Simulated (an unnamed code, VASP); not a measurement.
**PtSe2: VASP beside the unnamed code**

```xyz
6
Lattice="-3.7725 0.0000 0.0000 0.0000 -0.0023 -4.8211 0.0000 -6.5333 -0.0029" Properties=species:S:1:pos:R:3 pbc="T T T"
Pt    0.0000    0.0000    0.0000
Pt   -1.8862   -3.2666   -0.0015
Se    0.0000    2.1767    1.2805
Se    1.8862    1.0922    3.5421
Se   -1.8862   -1.0899    1.2790
Se    0.0000   -2.1744    3.5406
```

Alike in both runs: functional PBE; dispersion D3(BJ); k mesh 10 × 8 × 6; occupations gaussian, width 0.1 eV; no spin polarisation.

The unnamed code relaxed the structure, and its values are those at the end. VASP's run is a single point on that final structure, the one shown.

|  | VASP | unnamed code |
| --- | --- | --- |
| version | VASP 6.6.1 | unnamed code |
| potentials or method | VASP PAW PBE potentials, release 64 (Pt, Se) | scalar-relativistic, plane waves, PAW |
| plane-wave cutoff (eV) | 500 | 420 |
| valence electrons in the cell | 44 | 100 |

```tsv
	VASP	unnamed code	unnamed code less VASP
gap on the k mesh at the Fermi level (eV)	none	none	-
pressure (GPa)	0.0	0.0	+0.03
```

A gap of «none» marks a metal or a gap that the smearing closes. VASP's potentials hold 44 valence electrons a cell and the unnamed code's 100, so a difference there can come from the potentials and not from the codes.

Spin-orbit coupling is off throughout.

How long it took:

|  | VASP | unnamed code |
| --- | --- | --- |
| wall time | not given | 261 s |
| run on | 1 core | 2 threads |
| processor | virtual AMD Turin | Intel Xeon Platinum 8259CL (Skylake/Cascade Lake) |
| launch command | `mpirun -np 1 vasp_std > vasp.out` | `dft run input.yaml --threads 2 --pin off --max-ram 5120MiB --backend cpu --events-out ev --progress --plain --runs-dir out` |

Each run was timed once on a shared host, so it is rough. The unnamed code's time covers its whole relaxation, of 7 steps. The unnamed code was a development build. These times show the scale of the cost.
